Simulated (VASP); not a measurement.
# V (Fm-3m) in VASP: further runs

Runs on V. Level: PBEsol. Tasks: single point.

Everything below comes from runs of VASP 6.6.1. Logs are shortened: lines on timing, memory, paths and dates and some standing lists are left out, and cuts for length are marked.

## 1. The cell of the first run

It takes space group Fm-3m (No. 225, cubic). The conventional cell has a = 3.933 Å, b = 3.933 Å, c = 3.933 Å, α = 90.00°, β = 90.00°, γ = 90.00°. Within 3.7 Å of V (site symmetry m-3m) lie 12 V at 2.78 Å.

## 2. Single point, PBEsol, collinear spin, ferromagnetic start

The input, INCAR:

```
SYSTEM = V
PREC = Accurate
ENCUT = 520
EDIFF = 1E-6
ISMEAR = 0
SIGMA = 0.1
LREAL = .FALSE.
LASPH = .TRUE.
NELM = 150
ALGO = Normal
ISIF = 2
LWAVE = .FALSE.
LCHARG = .FALSE.
ISPIN = 2
MAGMOM = 2
LORBIT = 11
LMAXMIX = 4
GGA = PS
NBANDS = 16
```

The input, KPOINTS:

```
regular mesh
0
G
  8 8 8
  0 0 0
```

The input, POSCAR:

```
V
1.0
    0.0000000000      1.9662995693      1.9662995693
    1.9662995693      0.0000000000      1.9662995693
    1.9662995693      1.9662995693      0.0000000000
V
1
Direct
    0.0000000000      0.0000000000      0.0000000000
```

Potentials or basis: VASP PAW PBE potentials, release 64 (V_sv).

Started as:

```bash
> cat potpaw_PBE.64/V_sv/POTCAR > POTCAR
> mpirun -np 1 vasp_std > vasp.out
```

OUTCAR:

```text
SYSTEM = V
   PREC = Accurate
   ENCUT = 520
   EDIFF = 1E-6
   ISMEAR = 0
   LREAL = .FALSE.
   LASPH = .TRUE.
   NELM = 150
   ISIF = 2
   ISPIN = 2
   LORBIT = 11
   GGA = PS

 ion  position               nearest neighbor table
   1  0.000  0.000  0.000-

  LATTYP: Found a face centered cubic cell.
 ALAT       =     3.9325991386

  Lattice vectors:

 A1 = (   0.0000000000,   1.9662995693,   1.9662995693)
 A2 = (   1.9662995693,   0.0000000000,   1.9662995693)
 A3 = (   1.9662995693,   1.9662995693,   0.0000000000)

Analysis of symmetry for initial positions (statically):
=====================================================================
 Subroutine PRICEL returns:
 Original cell was already a primitive cell.

 Routine SETGRP: Setting up the symmetry group for a
 face centered cubic supercell.

 Subroutine GETGRP returns: Found 48 space group operations
 (whereof 48 operations were pure point group operations)
 out of a pool of 48 trial point group operations.

The static configuration has the point symmetry O_h .

Analysis of symmetry for dynamics (positions and initial velocities):
=====================================================================
 Subroutine PRICEL returns:
 Original cell was already a primitive cell.

 Routine SETGRP: Setting up the symmetry group for a
 face centered cubic supercell.

 Subroutine GETGRP returns: Found 48 space group operations
 (whereof 48 operations were pure point group operations)
 out of a pool of 48 trial point group operations.

The dynamic configuration has the point symmetry O_h .

Analysis of structural, dynamic, and magnetic symmetry:
=====================================================================
 Subroutine PRICEL returns:
 Original cell was already a primitive cell.

 Routine SETGRP: Setting up the symmetry group for a
 face centered cubic supercell.

 Subroutine GETGRP returns: Found 48 space group operations
 (whereof 48 operations were pure point group operations)
 out of a pool of 48 trial point group operations.

The overall configuration has the point symmetry O_h .

 Subroutine INISYM returns: Found 48 space group operations
 (whereof 48 operations are pure point group operations),
 and found     1 'primitive' translations

----------------------------------------------------------------------------------------

                                     Primitive cell

  volume of cell :      15.2047

  direct lattice vectors                    reciprocal lattice vectors
     0.000000000  1.966299569  1.966299569    -0.254284753  0.254284753  0.254284753
     1.966299569  0.000000000  1.966299569     0.254284753 -0.254284753  0.254284753
     1.966299569  1.966299569  0.000000000     0.254284753  0.254284753 -0.254284753

  length of vectors
     2.780767519  2.780767519  2.780767519     0.440434112  0.440434112  0.440434112

  position of ions in fractional coordinates (direct lattice)
     0.000000000  0.000000000  0.000000000

  ion indices of the primitive-cell ions
   primitive index   ion index
                 1           1

----------------------------------------------------------------------------------------

 KPOINTS: regular mesh

Automatic generation of k-mesh.
 Grid dimensions read from file:
 generate k-points for:    8    8    8

 Generating k-lattice:

  Cartesian coordinates                     Fractional coordinates (reciprocal lattice)
    -0.031785594  0.031785594  0.031785594     0.125000000  0.000000000  0.000000000
     0.031785594 -0.031785594  0.031785594     0.000000000  0.125000000  0.000000000
     0.031785594  0.031785594 -0.031785594     0.000000000  0.000000000  0.125000000

  Length of vectors
     0.055054264  0.055054264  0.055054264

  Shift w.r.t. Gamma in fractional coordinates (k-lattice)
     0.000000000  0.000000000  0.000000000

 Subroutine IBZKPT returns following result:
 ===========================================

 Found     29 irreducible k-points:

 Following reciprocal coordinates:
            Coordinates               Weight
  0.000000  0.000000  0.000000      1.000000
  0.125000  0.000000  0.000000      8.000000
  0.250000  0.000000  0.000000      8.000000
  0.375000  0.000000  0.000000      8.000000
  0.500000  0.000000  0.000000      4.000000
  0.125000  0.125000  0.000000      6.000000
[... 16 lines left out ...]
  0.500000  0.250000  0.125000     48.000000
 -0.375000  0.250000  0.125000     24.000000
 [... further k-points ...]
   k-points           NKPTS =     29   k-points in BZ     NKDIM =     29   number of bands    NBANDS=     16
   number of dos      NEDOS =    301   number of ions     NIONS =      1
   total plane-waves  NPLWV =  13824
   dimension x,y,z NGX =    24 NGY =   24 NGZ =   24
   dimension x,y,z NGXF=    48 NGYF=   48 NGZF=   48
   ions per type =               1
   NGX,Y,Z   is equivalent  to a cutoff of  14.35, 14.35, 14.35 a.u.
   NGXF,Y,Z  is equivalent  to a cutoff of  28.70, 28.70, 28.70 a.u.
 SYSTEM =  V
   PREC   = accura    normal or accurate (medium, high low for compatibility)
   ISTART =      0    job   : 0-new  1-cont  2-samecut
   ICHARG =      2    charge: 1-file 2-atom 10-const
   ISPIN  =      2    spin polarized calculation?
   LNONCOLLINEAR =      F non collinear calculations
   LSORBIT =      F    spin-orbit coupling
   LASPH  =      T    aspherical Exc in radial PAW
   ENCUT  =  520.0 eV  38.22 Ry    6.18 a.u.   5.17  5.17  5.17*2*pi/ulx,y,z
   NELM   =    150;   NELMIN=  2; NELMDL= -5     # of ELM steps
   EDIFF  = 0.1E-05   stopping-criterion for ELM
   LREAL  =      F    real-space projection
   EDIFFG = 0.1E-04   stopping-criterion for IOM
   NSW    =      0    number of steps for IOM
   IBRION =     -1    ionic relax: 0-MD 1-quasi-New 2-CG
   NFREE  =      0    steps in history (QN), initial steepest desc. (CG)
   ISIF   =      2    stress and relaxation
   ISYM   =      2    0-nonsym 1-usesym 2-fastsym
   POTIM  = 0.5000    time-step for ionic-motion
   TEBEG  =    0.0;   TEEND  =   0.0 temperature during run
   PSTRESS=    0.0 pullay stress
   NELECT =      13.0000    total number of electrons
   NUPDOWN=      -1.0000    fix difference up-down
   EMIN   =  10.00;   EMAX   =-10.00  energy-range for DOS
   EFERMI =   0.00;   METHOD = LEGACY
   ISMEAR =     0;   SIGMA  =   0.10  broadening in eV -4-tet -1-fermi 0-gaus
   EFERMI_NEDOS =   21; number of points for ismear=-14 and -15
   IALGO  =     38    algorithm
   IMIX   =      4    mixing-type and parameters
     AMIX     =   0.40;   BMIX     =  1.00
     AMIX_MAG =   1.60;   BMIX_MAG =  1.00
  volume/ion in A,a.u.               =      15.20       102.61
  Fermi-wavevector in a.u.,A,eV,Ry     =   1.553804  2.936264 32.848644  2.414307
  Thomas-Fermi vector in A             =   2.657982
   LORBIT       =     11    0 simple, 1 ext, 2 COOP (PROOUT), +10 PAW based schemes
   GGA     = PS    functional components
   LHFCALC =     F    Hartree Fock is set to
   AEXX    =    0.0000 exact exchange contribution
   IVDW    =     0    specifies the selected vdW correction
   LEPSILON=     F    determine dielectric tensor
   LRPA    =     F    only Hartree local field effects (RPA)
 spin polarized calculation
 Gauss-broadening in eV      SIGMA  =   0.10
  energy-cutoff  :      520.00
  volume of cell :       15.20
 maximum number of plane-waves:       419
 NGX is ok and might be reduce to    24
   NGX = 11   NGY = 11   NGZ = 11

 number of electron      13.0000003 magnetization       0.0019456

 number of electron      13.0000003 magnetization      -0.0001377

 Free energy of the ion-electron system (eV)
  ---------------------------------------------------
  ext. energy  EPLUGINS =         0.00000000
  ---------------------------------------------------
  free energy    TOTEN  =        -9.24984464 eV

  energy without entropy =       -9.23722426  energy(sigma->0) =       -9.24353445

 E-fermi :   8.4170     XC(G=0): -12.4101

 val. band max:        8.4118328334   @ k =   0.3750   0.2500   0.1250
 cond. band min:       8.4235360664   @ k =   0.3750   0.1250   0.0000
 fundamental gap:      0.0117032330
 Fermi energy:         8.4170395691

 spin component 1

 k-point     1 :       0.0000    0.0000    0.0000
  band No.  band energies     occupation
      1     -55.5288      1.00000
      2     -29.0981      1.00000
      3     -29.0981      1.00000
      4     -29.0981      1.00000
      5       1.8308      1.00000
      6       8.5735      0.01346
[... 8 lines left out ...]
     15      34.4781      0.00000
     16      34.7551      0.00000

 k-point     2 :       0.1250    0.0000    0.0000
  band No.  band energies     occupation
      1     -55.5122      1.00000
      2     -29.1899      1.00000
      3     -29.1099      1.00000
      4     -29.1099      1.00000
      5       2.3560      1.00000
      6       8.3250      0.90356
[... 8 lines left out ...]
     15      33.8338      0.00000
     16      34.6985      0.00000

 k-point     3 :       0.2500    0.0000    0.0000
  band No.  band energies     occupation
      1     -55.4718      1.00000
      2     -29.4082      1.00000
      3     -29.1383      1.00000
      4     -29.1383      1.00000
      5       3.7209      1.00000
      6       7.9159      1.00000
[... 8 lines left out ...]
     15      33.5609      0.00000
     16      33.5609      0.00000

 k-point     4 :       0.3750    0.0000    0.0000
  band No.  band energies     occupation
      1     -55.4312      1.00000
      2     -29.6219      1.00000
      3     -29.1665      1.00000
      4     -29.1665      1.00000
      5       5.0281      1.00000
      6       8.2280      0.99625
[... 8 lines left out ...]
     15      32.3671      0.00000
     16      32.3671      0.00000
[... 324 lines left out ...]
 k-point    22 :       0.3750    0.2500    0.1250
  band No.  band energies     occupation
      1     -55.4418      1.00000
      2     -29.4604      1.00000
      3     -29.2496      1.00000
      4     -29.1754      1.00000
      5       4.7790      1.00000
      6       7.3384      1.00000
[... 8 lines left out ...]
     15      33.1944      0.00000
     16      35.3807      0.00000

 k-point    23 :       0.5000    0.2500    0.1250
  band No.  band energies     occupation
      1     -55.4091      1.00000
      2     -29.5746      1.00000
      3     -29.3163      1.00000
      4     -29.2098      1.00000
      5       5.9801      1.00000
      6       7.2841      1.00000
[... 8 lines left out ...]
     15      32.7647      0.00000
     16      37.1608      0.00000

 k-point    24 :      -0.3750    0.2500    0.1250
  band No.  band energies     occupation
      1     -55.3956      1.00000
      2     -29.6236      1.00000
      3     -29.3374      1.00000
      4     -29.2285      1.00000
      5       6.3575      1.00000
      6       7.1747      1.00000
[... 8 lines left out ...]
     15      33.1448      0.00000
     16      37.5923      0.00000

 [... further k-points ...]

 spin component 2

 k-point     1 :       0.0000    0.0000    0.0000
  band No.  band energies     occupation
      1     -55.5289      1.00000
      2     -29.0982      1.00000
      3     -29.0982      1.00000
      4     -29.0982      1.00000
      5       1.8307      1.00000
      6       8.5734      0.01351
[... 8 lines left out ...]
     15      34.4781      0.00000
     16      34.7550      0.00000

 k-point     2 :       0.1250    0.0000    0.0000
  band No.  band energies     occupation
      1     -55.5123      1.00000
      2     -29.1900      1.00000
      3     -29.1100      1.00000
      4     -29.1100      1.00000
      5       2.3559      1.00000
      6       8.3249      0.90380
[... 8 lines left out ...]
     15      33.8338      0.00000
     16      34.6984      0.00000

 k-point     3 :       0.2500    0.0000    0.0000
  band No.  band energies     occupation
      1     -55.4719      1.00000
      2     -29.4083      1.00000
      3     -29.1383      1.00000
      4     -29.1383      1.00000
      5       3.7208      1.00000
      6       7.9158      1.00000
[... 8 lines left out ...]
     15      33.5608      0.00000
     16      33.5608      0.00000

 k-point     4 :       0.3750    0.0000    0.0000
  band No.  band energies     occupation
      1     -55.4313      1.00000
      2     -29.6220      1.00000
      3     -29.1666      1.00000
      4     -29.1666      1.00000
      5       5.0280      1.00000
      6       8.2279      0.99626
[... 8 lines left out ...]
     15      32.3670      0.00000
     16      32.3670      0.00000
[... 324 lines left out ...]
 k-point    22 :       0.3750    0.2500    0.1250
  band No.  band energies     occupation
      1     -55.4419      1.00000
      2     -29.4605      1.00000
      3     -29.2497      1.00000
      4     -29.1755      1.00000
      5       4.7789      1.00000
      6       7.3383      1.00000
[... 8 lines left out ...]
     15      33.1943      0.00000
     16      35.3806      0.00000

 k-point    23 :       0.5000    0.2500    0.1250
  band No.  band energies     occupation
      1     -55.4092      1.00000
      2     -29.5747      1.00000
      3     -29.3164      1.00000
      4     -29.2099      1.00000
      5       5.9800      1.00000
      6       7.2840      1.00000
[... 8 lines left out ...]
     15      32.7646      0.00000
     16      37.1607      0.00000

 k-point    24 :      -0.3750    0.2500    0.1250
  band No.  band energies     occupation
      1     -55.3957      1.00000
      2     -29.6237      1.00000
      3     -29.3375      1.00000
      4     -29.2286      1.00000
      5       6.3574      1.00000
      6       7.1746      1.00000
[... 8 lines left out ...]
     15      33.1447      0.00000
     16      37.5922      0.00000

 [... further k-points ...]
[... 5 lines left out ...]
  --------------------------------------------------------------------------------------
  -------------------------------------------------------------------------------------
  Total       -1.7481666     -1.7481666     -1.7481666     -0.0000000      0.0000000      0.0000000
  in kB     -184.2104907   -184.2104907   -184.2104907     -0.0000000      0.0000000      0.0000000
  external PRESSURE =    -184.2104907 kB  Pullay stress =       0.0000000 kB

 VOLUME and BASIS-vectors are now :
 -----------------------------------------------------------------------------
  energy-cutoff  :      520.00
  volume of cell :       15.20
      direct lattice vectors                 reciprocal lattice vectors
     0.000000000  1.966299569  1.966299569    -0.254284753  0.254284753  0.254284753
     1.966299569  0.000000000  1.966299569     0.254284753 -0.254284753  0.254284753
     1.966299569  1.966299569  0.000000000     0.254284753  0.254284753 -0.254284753

 POSITION                                       TOTAL-FORCE (eV/Angst)
 -----------------------------------------------------------------------------------
      0.00000      0.00000      0.00000         0.000000      0.000000      0.000000
 -----------------------------------------------------------------------------------
    total drift:                               -0.000000     -0.000000     -0.000000

  FREE ENERGIE OF THE ION-ELECTRON SYSTEM (eV)
  ---------------------------------------------------
  free  energy   TOTEN  =        -9.2498446379 eV

  energy  without entropy=       -9.2372242564  energy(sigma->0) =       -9.24353445

 total charge

# of ion       s       p       d       tot
------------------------------------------
    1        2.318   6.200   2.939  11.457

 magnetization (x)

# of ion       s       p       d       tot
------------------------------------------
    1       -0.000  -0.000  -0.000  -0.000
```

Wall time 38 s (1 thread of AMD EPYC 7R13, shared host); peak memory 0.12 GiB.

What came out:

| Item | Value |
| --- | --- |
| Free energy | -9.2498 eV |
| Pressure | -18.4 GPa |
| Net moment | 0.00 μB per cell |
| Valence electrons inside the program's atomic spheres | V 11.46 |

Caveat: the PAW data sets were made with another functional, which shifts forces and pressure a little.

(Part 1 of 2 ends here.)
